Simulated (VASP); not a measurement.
A run of VASP 6.6.1:

The input INCAR:

```
PREC = Accurate ; ENCUT = 600
EDIFF = 1E-6 ; ISMEAR = 1
SIGMA = 0.1 ; LREAL = False
LASPH = True ; NELM = 120
ALGO = Normal ; ISIF = 2
LWAVE = False ; LCHARG = False
GGA = PE ; NBANDS = 15
GGA_COMPAT = False
```

File KPOINTS:

```
regular mesh
0
Gamma
  10 10 10
```

The input POSCAR:

```
TaN
1.0
    0.0000000000      2.1873398172      2.1873398172
    2.1873398172      0.0000000000      2.1873398172
    2.1873398172      2.1873398172      0.0000000000
Ta N
1 1
Direct
    0.5000000000      0.5000000000      0.5000000000
    0.0000000000      0.0000000000      0.0000000000
```

Potentials or basis: VASP PAW PBE potentials, release 64 (Ta_pv, N).

Run with:

```console
$ cat potpaw_PBE.64/Ta_pv/POTCAR potpaw_PBE.64/N/POTCAR > POTCAR
$ mpirun -np 1 vasp_std > vasp.out
```

Hardware: 1 thread of Intel Xeon 8481C, on a shared host.

Question: How long does it take, and how much memory?

Answer: Wall time 27 s on 1 thread of Intel Xeon 8481C (shared host), peak memory 0.17 GiB. Counts: scf iterations 12, k points 47.
